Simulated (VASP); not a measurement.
# ZrTi5C6: single point with PBE

Crystal: ZrTi5C6.

```
Zr Ti C
1.0
     3.12392    0.00000    0.00000
     0.00000    3.12392    0.00000
     0.00000    0.00000   13.17987
Zr Ti C
1 5 6
Cartesian
  0.0000 0.0000 0.0000
  0.0000 0.0000 8.7335
  1.5620 1.5620 10.8754
  1.5620 1.5620 2.3045
  0.0000 0.0000 4.4464
  1.5620 1.5620 6.5899
  0.0000 0.0000 10.8678
  1.5620 1.5620 0.0000
  0.0000 0.0000 2.3121
  1.5620 1.5620 4.4375
  0.0000 0.0000 6.5899
  1.5620 1.5620 8.7424
```

- Program: VASP 6.6.1
- Task: single point
- Functional: PBE
- Potentials or basis: VASP PAW PBE potentials, release 64 (Zr_sv, Ti_sv, C)
- Cutoff: 520 eV
- k mesh: 12 × 12 × 4
- Occupations: gaussian, width 0.1 eV
- Spin: no spin polarisation

```yaml
Pressure: 0.2 GPa
Largest_force: 0.004 eV/Å
Band_gap_on_the_k_mesh: zero (bands 48 and 49 overlap by 0.61 eV)
```

Forces on the atoms (eV/Å):
```
Zr   0.000  0.000  0.000
Ti   0.000  0.000  0.000
Ti   0.000  0.000  0.004
Ti   0.000  0.000 -0.004
Ti   0.000  0.000  0.000
Ti   0.000  0.000  0.000
C    0.000  0.000  0.003
C    0.000  0.000  0.000
C    0.000  0.000 -0.003
C    0.000  0.000  0.004
C    0.000  0.000  0.000
C    0.000  0.000 -0.004
```

Levels at points of the mesh, in eV from the Fermi level:
```tsv
k point	band 45	band 46	band 47	band 48	band 49	band 50	band 51	band 52
(0.00, 0.00, 0.00)	-0.22	-0.22	-0.04	0.06	0.12	0.12	0.73	0.73
(0.50, 0.00, 0.00)	-2.57	-2.55	-2.47	-2.38	1.96	2.18	2.50	2.60
(0.50, 0.50, 0.00)	-1.61	-1.61	-0.23	0.10	0.10	0.12	1.73	1.73
(0.00, 0.00, 0.50)	-0.33	-0.33	-0.06	-0.06	0.25	0.25	0.31	0.31
(0.50, 0.00, 0.50)	-2.57	-2.56	-2.51	-2.38	2.15	2.16	2.22	2.58
(0.50, 0.50, 0.50)	-1.12	-1.00	-0.83	-0.81	0.69	0.69	0.71	0.71
```

Run time: 19 min on 1 thread of Intel(R) Xeon(R) Processor (Emerald Rapids), with other jobs on the host, peak memory 0.58 GiB.
